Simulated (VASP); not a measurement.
# AgCl (Fm-3m) in VASP: single point with RPBE+D3(BJ)

Aim: the single point of AgCl with RPBE+D3(BJ).

Program: VASP 6.6.1. These are calculated values, not measurements. Logs are shortened: lines on timing, memory, paths and dates and some standing lists are left out, and cuts for length are marked.

## Step 1: The cell of the first run

It takes space group Fm-3m (No. 225, cubic). Conventional cell: a = 5.470 Å, b = 5.470 Å, c = 5.470 Å, α = 90.00°, β = 90.00°, γ = 90.00°. Within 3.6 Å of Ag (site symmetry m-3m) lie 6 Cl at 2.73 Å. Within 3.6 Å of Cl (site symmetry m-3m) lie 6 Ag at 2.73 Å.

## Step 2: Single point, RPBE+D3(BJ)

File INCAR:

```
SYSTEM = AgCl
PREC = Accurate
ENCUT = 500
EDIFF = 1E-6
ISMEAR = 0
SIGMA = 0.01
LREAL = .False.
LASPH = .True.
NELM = 120
ALGO = Normal
ISIF = 2
LWAVE = .False.
LCHARG = .False.
GGA = RP
IVDW = 12
NBANDS = 16
GGA_COMPAT = .False.
```

File KPOINTS:

```
Automatic mesh
0
Gamma
  7 7 7
  0 0 0
```

File POSCAR:

```
AgCl
1.0
    0.0000000000      2.7350000000      2.7350000000
    2.7350000000      0.0000000000      2.7350000000
    2.7350000000      2.7350000000      0.0000000000
Ag Cl
1 1
Direct
    0.0000000000      0.0000000000      0.0000000000
    0.5000000000      0.5000000000      0.5000000000
```

Potentials or basis: VASP PAW PBE potentials, release 64 (Ag, Cl).

Command:

```console
> cat potpaw_PBE.64/Ag/POTCAR potpaw_PBE.64/Cl/POTCAR > POTCAR
> mpirun -np 1 vasp_std > vasp.out
```

OUTCAR:

```text
SYSTEM = AgCl
   PREC = Accurate
   ENCUT = 500
   EDIFF = 1E-6
   ISMEAR = 0
   LREAL = .False.
   LASPH = .True.
   NELM = 120
   ISIF = 2
   GGA = RP
   IVDW = 12
 IVDW          = 12

 ion  position               nearest neighbor table
   1  0.000  0.000  0.000-   2 2.73   2 2.73   2 2.73   2 2.73   2 2.73   2 2.73
   2  0.500  0.500  0.500-   1 2.73   1 2.73   1 2.73   1 2.73   1 2.73   1 2.73

  LATTYP: Found a face centered cubic cell.
 ALAT       =     5.4700000000

  Lattice vectors:

 A1 = (   0.0000000000,   2.7350000000,   2.7350000000)
 A2 = (   2.7350000000,   0.0000000000,   2.7350000000)
 A3 = (   2.7350000000,   2.7350000000,   0.0000000000)

Analysis of symmetry for initial positions (statically):
=====================================================================
 Subroutine PRICEL returns:
 Original cell was already a primitive cell.

 Routine SETGRP: Setting up the symmetry group for a
 face centered cubic supercell.

 Subroutine GETGRP returns: Found 48 space group operations
 (whereof 48 operations were pure point group operations)
 out of a pool of 48 trial point group operations.

The static configuration has the point symmetry O_h .

Analysis of symmetry for dynamics (positions and initial velocities):
=====================================================================
 Subroutine PRICEL returns:
 Original cell was already a primitive cell.

 Routine SETGRP: Setting up the symmetry group for a
 face centered cubic supercell.

 Subroutine GETGRP returns: Found 48 space group operations
 (whereof 48 operations were pure point group operations)
 out of a pool of 48 trial point group operations.

The dynamic configuration has the point symmetry O_h .

 Subroutine INISYM returns: Found 48 space group operations
 (whereof 48 operations are pure point group operations),
 and found     1 'primitive' translations

----------------------------------------------------------------------------------------

                                     Primitive cell

  volume of cell :      40.9168

  direct lattice vectors                    reciprocal lattice vectors
     0.000000000  2.735000000  2.735000000    -0.182815356  0.182815356  0.182815356
     2.735000000  0.000000000  2.735000000     0.182815356 -0.182815356  0.182815356
     2.735000000  2.735000000  0.000000000     0.182815356  0.182815356 -0.182815356

  length of vectors
     3.867874093  3.867874093  3.867874093     0.316645486  0.316645486  0.316645486

  position of ions in fractional coordinates (direct lattice)
     0.000000000  0.000000000  0.000000000
     0.500000000  0.500000000  0.500000000

  ion indices of the primitive-cell ions
   primitive index   ion index
                 1           1
                 2           2

----------------------------------------------------------------------------------------

 KPOINTS: Automatic mesh

Automatic generation of k-mesh.
 Grid dimensions read from file:
 generate k-points for:    7    7    7

 Generating k-lattice:

  Cartesian coordinates                     Fractional coordinates (reciprocal lattice)
    -0.026116479  0.026116479  0.026116479     0.142857143  0.000000000  0.000000000
     0.026116479 -0.026116479  0.026116479     0.000000000  0.142857143  0.000000000
     0.026116479  0.026116479 -0.026116479     0.000000000  0.000000000  0.142857143

  Length of vectors
     0.045235069  0.045235069  0.045235069

  Shift w.r.t. Gamma in fractional coordinates (k-lattice)
     0.000000000  0.000000000  0.000000000

 Subroutine IBZKPT returns following result:
 ===========================================

 Found     20 irreducible k-points:

 Following reciprocal coordinates:
            Coordinates               Weight
  0.000000  0.000000  0.000000      1.000000
  0.142857  0.000000  0.000000      8.000000
  0.285714  0.000000  0.000000      8.000000
  0.428571  0.000000  0.000000      8.000000
  0.142857  0.142857  0.000000      6.000000
  0.285714  0.142857  0.000000     24.000000
[... 12 lines left out ...]
 -0.428571  0.428571  0.142857     24.000000
 -0.285714  0.428571  0.142857     24.000000
   k-points           NKPTS =     20   k-points in BZ     NKDIM =     20   number of bands    NBANDS=     16
   number of dos      NEDOS =    301   number of ions     NIONS =      2
   total plane-waves  NPLWV =  21952
   dimension x,y,z NGX =    28 NGY =   28 NGZ =   28
   dimension x,y,z NGXF=    56 NGYF=   56 NGZF=   56
   ions per type =               1   1
   NGX,Y,Z   is equivalent  to a cutoff of  12.03, 12.03, 12.03 a.u.
   NGXF,Y,Z  is equivalent  to a cutoff of  24.07, 24.07, 24.07 a.u.
 SYSTEM =  AgCl
   PREC   = accura    normal or accurate (medium, high low for compatibility)
   ISTART =      0    job   : 0-new  1-cont  2-samecut
   ICHARG =      2    charge: 1-file 2-atom 10-const
   ISPIN  =      1    spin polarized calculation?
   LNONCOLLINEAR =      F non collinear calculations
   LSORBIT =      F    spin-orbit coupling
   LASPH  =      T    aspherical Exc in radial PAW
   ENCUT  =  500.0 eV  36.75 Ry    6.06 a.u.   7.05  7.05  7.05*2*pi/ulx,y,z
   NELM   =    120;   NELMIN=  2; NELMDL= -5     # of ELM steps
   EDIFF  = 0.1E-05   stopping-criterion for ELM
   LREAL  =      F    real-space projection
   EDIFFG = 0.1E-04   stopping-criterion for IOM
   NSW    =      0    number of steps for IOM
   IBRION =     -1    ionic relax: 0-MD 1-quasi-New 2-CG
   NFREE  =      0    steps in history (QN), initial steepest desc. (CG)
   ISIF   =      2    stress and relaxation
   ISYM   =      2    0-nonsym 1-usesym 2-fastsym
   POTIM  = 0.5000    time-step for ionic-motion
   TEBEG  =    0.0;   TEEND  =   0.0 temperature during run
   PSTRESS=    0.0 pullay stress
   NELECT =      18.0000    total number of electrons
   NUPDOWN=      -1.0000    fix difference up-down
   EMIN   =  10.00;   EMAX   =-10.00  energy-range for DOS
   EFERMI =   0.00;   METHOD = LEGACY
   ISMEAR =     0;   SIGMA  =   0.01  broadening in eV -4-tet -1-fermi 0-gaus
   EFERMI_NEDOS =   21; number of points for ismear=-14 and -15
   IALGO  =     38    algorithm
   IMIX   =      4    mixing-type and parameters
     AMIX     =   0.40;   BMIX     =  1.00
     AMIX_MAG =   1.60;   BMIX_MAG =  1.00
  volume/ion in A,a.u.               =      20.46       138.06
  Fermi-wavevector in a.u.,A,eV,Ry     =   1.245083  2.352866 21.092186  1.550232
  Thomas-Fermi vector in A             =   2.379321
   LORBIT       =      0    0 simple, 1 ext, 2 COOP (PROOUT), +10 PAW based schemes
   GGA     = RP    functional components
   LHFCALC =     F    Hartree Fock is set to
   AEXX    =    0.0000 exact exchange contribution
   IVDW    =    12    specifies the selected vdW correction
   LEPSILON=     F    determine dielectric tensor
   LRPA    =     F    only Hartree local field effects (RPA)
 non-spin polarized calculation
 Gauss-broadening in eV      SIGMA  =   0.01
  energy-cutoff  :      500.00
  volume of cell :       40.92
 maximum number of plane-waves:      1051
   NGX = 15   NGY = 15   NGZ = 15

 number of electron      18.0000000 magnetization

 Free energy of the ion-electron system (eV)
  ---------------------------------------------------
  ext. energy  EPLUGINS =         0.00000000
  ---------------------------------------------------
  free energy    TOTEN  =        -4.60360373 eV

  energy without entropy =       -4.60360373  energy(sigma->0) =       -4.60360373

 E-fermi :   4.5111     XC(G=0):  -9.9562

 val. band max:        4.4018651989   @ k =   0.4286   0.0000   0.0000
 cond. band min:       5.5550260307   @ k =   0.0000   0.0000   0.0000
 fundamental gap:      1.1531608318
 Fermi energy:         4.5111369669

 k-point     1 :       0.0000    0.0000    0.0000
  band No.  band energies     occupation
      1     -10.9574      2.00000
      2       1.8978      2.00000
      3       1.8978      2.00000
      4       1.8978      2.00000
      5       1.9398      2.00000
      6       1.9398      2.00000
[... 8 lines left out ...]
     15      18.2069      0.00000
     16      18.2070      0.00000

 k-point     2 :       0.1429    0.0000    0.0000
  band No.  band energies     occupation
      1     -10.8722      2.00000
      2       0.9771      2.00000
      3       1.0877      2.00000
      4       1.0877      2.00000
      5       1.9726      2.00000
      6       1.9726      2.00000
[... 8 lines left out ...]
     15      16.6008      0.00000
     16      17.5152      0.00000

 k-point     3 :       0.2857    0.0000    0.0000
  band No.  band energies     occupation
      1     -10.6702      2.00000
      2      -0.2164      2.00000
      3       0.4454      2.00000
      4       0.4454      2.00000
      5       2.1378      2.00000
      6       2.1378      2.00000
[... 8 lines left out ...]
     15      17.0287      0.00000
     16      17.4443      0.00000

 k-point     4 :       0.4286    0.0000    0.0000
  band No.  band energies     occupation
      1     -10.4957      2.00000
      2      -0.9589      2.00000
      3       0.1060      2.00000
      4       0.1060      2.00000
      5       2.2765      2.00000
      6       2.2765      2.00000
[... 8 lines left out ...]
     15      17.9819      0.00000
     16      18.0761      0.00000
[... 248 lines left out ...]
 k-point    18 :      -0.4286    0.2857    0.1429
  band No.  band energies     occupation
      1     -10.4540      2.00000
      2      -0.5178      2.00000
      3       0.1501      2.00000
      4       0.3247      2.00000
      5       2.1821      2.00000
      6       2.3121      2.00000
[... 8 lines left out ...]
     15      18.4813      0.00000
     16      19.9313      0.00000

 k-point    19 :      -0.4286    0.4286    0.1429
  band No.  band energies     occupation
      1     -10.4471      2.00000
      2      -0.1658      2.00000
      3       0.3742      2.00000
      4       0.6400      2.00000
      5       2.0707      2.00000
      6       2.3534      2.00000
[... 8 lines left out ...]
     15      19.0763      0.00000
     16      20.0623      0.00000

 k-point    20 :      -0.2857    0.4286    0.1429
  band No.  band energies     occupation
      1     -10.4221      2.00000
      2      -0.1026      2.00000
      3       0.1559      2.00000
      4       0.3073      2.00000
      5       2.2080      2.00000
      6       2.3497      2.00000
[... 8 lines left out ...]
     15      18.0508      0.00000
     16      20.1940      0.00000

------------------------ aborting loop because EDIFF is reached ----------------------------------------

 Edisp (eV)   -2.57342

 E8    (eV) :    -1.4938

  FORCE on cell =-STRESS in cart. coord.  units (eV):
  Direction    XX          YY          ZZ          XY          YZ          ZX
  --------------------------------------------------------------------------------------
  -------------------------------------------------------------------------------------
  Total      -1.87480    -1.87480    -1.87480     0.00000     0.00000    -0.00000
  in kB     -73.41125   -73.41125   -73.41125     0.00000     0.00000    -0.00000
  external pressure =      -73.41 kB  Pullay stress =        0.00 kB

 VOLUME and BASIS-vectors are now :
 -----------------------------------------------------------------------------
  energy-cutoff  :      500.00
  volume of cell :       40.92
      direct lattice vectors                 reciprocal lattice vectors
     0.000000000  2.735000000  2.735000000    -0.182815356  0.182815356  0.182815356
     2.735000000  0.000000000  2.735000000     0.182815356 -0.182815356  0.182815356
     2.735000000  2.735000000  0.000000000     0.182815356  0.182815356 -0.182815356

 POSITION                                       TOTAL-FORCE (eV/Angst)
 -----------------------------------------------------------------------------------
      0.00000      0.00000      0.00000         0.000000      0.000000      0.000000
      2.73500      2.73500      2.73500        -0.000000     -0.000000     -0.000000
 -----------------------------------------------------------------------------------
    total drift:                                0.000000      0.000000      0.000000

  FREE ENERGIE OF THE ION-ELECTRON SYSTEM (eV)
  ---------------------------------------------------
  free  energy   TOTEN  =        -7.1770268751 eV

  energy  without entropy=       -7.1770268751  energy(sigma->0) =       -7.17702688
```

Run time: 17 s. Hardware: 1 thread of Intel Xeon (Emerald Rapids), shared host; peak memory 0.17 GiB.

What came out:

```
Free energy                : -7.1770 eV
Pressure                   : -7.3 GPa
Band gap on the k mesh     : 1.15 eV (least direct gap 3.52 eV)
Dispersion energy per atom : -1.287 eV
```

Levels at points of the mesh, in eV from the valence-band top:
```
           k point  band 5  band 6  band 7  band 8  band 9  band 10  band 11  band 12  band 13  band 14
(0.00, 0.00, 0.00)   -2.46   -2.46   -2.42   -2.42   -2.42     1.15    10.97    10.97    10.97    12.65
```

Caveat: the cell stands under tension; the dispersion term is far too large for a dense solid, which distorts pressure and volume; the PAW data sets were made with another functional, which shifts forces and pressure a little; an odd mesh through Γ misses points on the zone boundary, where band edges can lie.
